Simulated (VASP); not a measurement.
# ZnO (P6_3mc) in VASP: a series of runs

ZnO is run at these levels: PBE; tasks: single point.

Program: VASP 6.6.1. These are calculated values, not measurements. Logs are shortened: lines on timing, memory, paths and dates and some standing lists are left out, and cuts for length are marked.

### Step 1. The cell of the first run

It takes space group P6_3mc (No. 186, hexagonal). The conventional cell has a = 3.280 Å, b = 3.280 Å, c = 5.170 Å, α = 90.00°, β = 90.00°, γ = 120.00°. Within 2.6 Å of Zn (site symmetry 3m) lie 4 O at 1.96 to 1.99 Å. O (site symmetry 3m) has 4 Zn at 1.96 to 1.99 Å within 2.6 Å.

### Step 2. Single point, PBE

INCAR reads:

```
PREC     = Accurate       # precision mode
ENCUT    = 600            # plane-wave cutoff, eV
EDIFF    = 1E-6           # SCF threshold, eV
ISMEAR   = 0              # smearing method
SIGMA    = 0.05           # smearing width, eV
LREAL    = F              # projectors in reciprocal space
LASPH    = T              # aspherical terms in the spheres
NELM     = 120            # most SCF steps
ALGO     = Normal         # electronic algorithm
ISIF     = 2              # what is computed and relaxed
LWAVE    = F              # write WAVECAR
LCHARG   = F              # write CHGCAR
GGA      = PE             # functional
NBANDS   = 26             # bands
GGA_COMPAT= F
```

KPOINTS reads:

```
Automatic mesh
0
Gamma
  9 9 6
```

POSCAR reads:

```
ZnO
1.0
    3.2797238684      0.0000000000      0.0000000000
   -1.6398619342      2.8403241874      0.0000000000
    0.0000000000      0.0000000000      5.1704345937
Zn O
2 2
Direct
    0.3333333333      0.6666666667      0.0014815949
    0.6666666667      0.3333333333      0.5014815949
    0.3333333333      0.6666666667      0.3806184051
    0.6666666667      0.3333333333      0.8806184051
```

Potentials or basis: VASP PAW PBE potentials, release 64 (Zn, O).

Launch:

```sh
> cat potpaw_PBE.64/Zn/POTCAR potpaw_PBE.64/O/POTCAR > POTCAR
> mpirun -np 1 vasp_std > vasp.out
```

OUTCAR:

```text
PREC = Accurate
   ENCUT = 600
   EDIFF = 1E-6
   ISMEAR = 0
   LREAL = F
   LASPH = T
   NELM = 120
   ISIF = 2
   GGA = PE

 ion  position               nearest neighbor table
   1  0.333  0.667  0.001-   3 1.96   4 1.99   4 1.99   4 1.99
   2  0.667  0.333  0.501-   4 1.96   3 1.99   3 1.99   3 1.99
   3  0.333  0.667  0.381-   1 1.96   2 1.99   2 1.99   2 1.99
   4  0.667  0.333  0.881-   2 1.96   1 1.99   1 1.99   1 1.99

  LATTYP: Found a hexagonal cell.
 ALAT       =     3.2797238684
 C/A-ratio  =     1.5764847289

  Lattice vectors:

 A1 = (   3.2797238684,   0.0000000000,   0.0000000000)
 A2 = (  -1.6398619342,   2.8403241874,   0.0000000000)
 A3 = (   0.0000000000,   0.0000000000,   5.1704345937)

Analysis of symmetry for initial positions (statically):
=====================================================================
 Subroutine PRICEL returns:
 Original cell was already a primitive cell.

 Routine SETGRP: Setting up the symmetry group for a
 hexagonal supercell.

 Subroutine GETGRP returns: Found 12 space group operations
 (whereof  6 operations were pure point group operations)
 out of a pool of 24 trial point group operations.

The static configuration has the point symmetry C_3v.
 The point group associated with its full space group is C_6v.

Analysis of symmetry for dynamics (positions and initial velocities):
=====================================================================
 Subroutine PRICEL returns:
 Original cell was already a primitive cell.

 Routine SETGRP: Setting up the symmetry group for a
 hexagonal supercell.

 Subroutine GETGRP returns: Found 12 space group operations
 (whereof  6 operations were pure point group operations)
 out of a pool of 24 trial point group operations.

The dynamic configuration has the point symmetry C_3v.
 The point group associated with its full space group is C_6v.

 Subroutine INISYM returns: Found 12 space group operations
 (whereof  6 operations are pure point group operations),
 and found     1 'primitive' translations

----------------------------------------------------------------------------------------

                                     Primitive cell

  volume of cell :      48.1651

  direct lattice vectors                    reciprocal lattice vectors
     3.279723868  0.000000000  0.000000000     0.304903718  0.176036243  0.000000000
    -1.639861934  2.840324187  0.000000000     0.000000000  0.352072487  0.000000000
[... 83 lines left out ...]
   ISPIN  =      1    spin polarized calculation?
   LNONCOLLINEAR =      F non collinear calculations
   LSORBIT =      F    spin-orbit coupling
   LASPH  =      T    aspherical Exc in radial PAW
   ENCUT  =  600.0 eV  44.10 Ry    6.64 a.u.   6.55  6.55 10.33*2*pi/ulx,y,z
   NELM   =    120;   NELMIN=  2; NELMDL= -5     # of ELM steps
   EDIFF  = 0.1E-05   stopping-criterion for ELM
   LREAL  =      F    real-space projection
   EDIFFG = 0.1E-04   stopping-criterion for IOM
   NSW    =      0    number of steps for IOM
   IBRION =     -1    ionic relax: 0-MD 1-quasi-New 2-CG
   NFREE  =      0    steps in history (QN), initial steepest desc. (CG)
   ISIF   =      2    stress and relaxation
   ISYM   =      2    0-nonsym 1-usesym 2-fastsym
   POTIM  = 0.5000    time-step for ionic-motion
   TEBEG  =    0.0;   TEEND  =   0.0 temperature during run
   PSTRESS=    0.0 pullay stress
   NELECT =      36.0000    total number of electrons
   NUPDOWN=      -1.0000    fix difference up-down
   EMIN   =  10.00;   EMAX   =-10.00  energy-range for DOS
   EFERMI =   0.00;   METHOD = LEGACY
   ISMEAR =     0;   SIGMA  =   0.05  broadening in eV -4-tet -1-fermi 0-gaus
   EFERMI_NEDOS =   21; number of points for ismear=-14 and -15
   IALGO  =     38    algorithm
   IMIX   =      4    mixing-type and parameters
     AMIX     =   0.40;   BMIX     =  1.00
     AMIX_MAG =   1.60;   BMIX_MAG =  1.00
  volume/ion in A,a.u.               =      12.04        81.26
  Fermi-wavevector in a.u.,A,eV,Ry     =   1.485702  2.807569 30.032265  2.207309
  Thomas-Fermi vector in A             =   2.599080
   LORBIT       =      0    0 simple, 1 ext, 2 COOP (PROOUT), +10 PAW based schemes
   GGA     = PE    functional components
   LHFCALC =     F    Hartree Fock is set to
   AEXX    =    0.0000 exact exchange contribution
   IVDW    =     0    specifies the selected vdW correction
   LEPSILON=     F    determine dielectric tensor
   LRPA    =     F    only Hartree local field effects (RPA)
 non-spin polarized calculation
 Gauss-broadening in eV      SIGMA  =   0.05
  energy-cutoff  :      600.00
  volume of cell :       48.17
 maximum number of plane-waves:      1640
 NGX is ok and might be reduce to    28

 number of electron      36.0000002 magnetization

 Free energy of the ion-electron system (eV)
  ---------------------------------------------------
  ext. energy  EPLUGINS =         0.00000000
  ---------------------------------------------------
  free energy    TOTEN  =       -17.83334614 eV

  energy without entropy =      -17.83334614  energy(sigma->0) =      -17.83334614

 E-fermi :   1.3724     XC(G=0): -10.8471

 val. band max:        1.0769690268   @ k =   0.0000   0.0000   0.0000
 cond. band min:       1.8701835534   @ k =   0.0000   0.0000   0.0000
 fundamental gap:      0.7932145266
 Fermi energy:         1.3723926798

 k-point     1 :       0.0000    0.0000    0.0000
  band No.  band energies     occupation
      1     -16.9020      2.00000
      2     -16.1640      2.00000
      3      -4.5304      2.00000
      4      -4.5304      2.00000
      5      -4.4987      2.00000
      6      -4.4074      2.00000
[... 685 lines left out ...]
     25      14.4692      0.00000
     26      15.3304      0.00000

 [... further k-points ...]
[... 5 lines left out ...]
  --------------------------------------------------------------------------------------
  -------------------------------------------------------------------------------------
  Total        0.6943750      0.6943750      2.3215100      0.0000000      0.0000000      0.0000000
  in kB       23.0978951     23.0978951     77.2233981      0.0000000      0.0000000      0.0000000
  external PRESSURE =      41.1397294 kB  Pullay stress =       0.0000000 kB

 VOLUME and BASIS-vectors are now :
 -----------------------------------------------------------------------------
  energy-cutoff  :      600.00
  volume of cell :       48.17
      direct lattice vectors                 reciprocal lattice vectors
     3.279723868  0.000000000  0.000000000     0.304903718  0.176036243  0.000000000
    -1.639861934  2.840324187  0.000000000     0.000000000  0.352072487  0.000000000
     0.000000000  0.000000000  5.170434594     0.000000000  0.000000000  0.193407340

 POSITION                                       TOTAL-FORCE (eV/Angst)
 -----------------------------------------------------------------------------------
     -0.00000      1.89355      0.00766        -0.000000      0.000000     -0.227449
      1.63986      0.94677      2.59288         0.000000      0.000000     -0.227449
     -0.00000      1.89355      1.96796         0.000000     -0.000000      0.227449
      1.63986      0.94677      4.55318         0.000000      0.000000      0.227449
 -----------------------------------------------------------------------------------
    total drift:                               -0.000000      0.000000     -0.001089

  FREE ENERGIE OF THE ION-ELECTRON SYSTEM (eV)
  ---------------------------------------------------
  free  energy   TOTEN  =       -17.8333461363 eV

  energy  without entropy=      -17.8333461363  energy(sigma->0) =      -17.83334614
```

OSZICAR:

```text
N       E                     dE             d eps       ncg     rms          rms(c)
DAV:   1     0.312125122080E+03    0.31213E+03   -0.19806E+04  2538   0.221E+03
DAV:   2     0.132596963901E+02   -0.29887E+03   -0.28045E+03  2630   0.437E+02
DAV:   3    -0.203668136314E+02   -0.33627E+02   -0.33147E+02  2750   0.146E+02
DAV:   4    -0.210715230675E+02   -0.70471E+00   -0.70306E+00  2752   0.214E+01
DAV:   5    -0.210751106654E+02   -0.35876E-02   -0.35874E-02  2740   0.158E+00    0.145E+01
DAV:   6    -0.176650805634E+02    0.34100E+01   -0.66209E+00  3918   0.620E+01    0.884E+00
DAV:   7    -0.178715250433E+02   -0.20644E+00   -0.29427E+00  2590   0.172E+01    0.530E+00
DAV:   8    -0.178818196704E+02   -0.10295E-01   -0.50766E-01  3666   0.754E+00    0.163E+00
DAV:   9    -0.178305279652E+02    0.51292E-01   -0.10411E-01  3642   0.639E+00    0.295E-01
DAV:  10    -0.178332289179E+02   -0.27010E-02   -0.37124E-02  2512   0.132E+00    0.132E-01
DAV:  11    -0.178333066795E+02   -0.77762E-04   -0.57313E-04  2840   0.277E-01    0.326E-02
DAV:  12    -0.178333424210E+02   -0.35741E-04   -0.10659E-04  2818   0.282E-01    0.181E-02
DAV:  13    -0.178333519573E+02   -0.95363E-05   -0.24596E-05  2816   0.103E-01    0.206E-02
DAV:  14    -0.178333462501E+02    0.57072E-05   -0.15221E-05  2984   0.402E-02    0.213E-03
DAV:  15    -0.178333461363E+02    0.11379E-06   -0.28023E-06  2278   0.158E-02
   1 F= -.17833346E+02 E0= -.17833346E+02  d E =-.800953E-19
```

Wall time 84 s (1 thread of Intel Xeon (Emerald Rapids), shared host); peak memory 0.2 GiB.

What came out:

| Quantity | Value |
| --- | --- |
| Free energy | -17.8333 eV |
| Pressure | 4.1 GPa |
| Largest force | 0.227 eV/Å |
| Band gap on the k mesh | 0.79 eV |

Forces on the atoms (eV/Å):
```
Zn   0.000  0.000 -0.227
Zn   0.000  0.000 -0.227
O    0.000  0.000  0.227
O    0.000  0.000  0.227
```

Caveat: the stress differs along the axes, from 2 to 8 GPa; semilocal functionals underestimate gaps, and a narrow one can read as zero.

(Continued in part 2 of 2.)
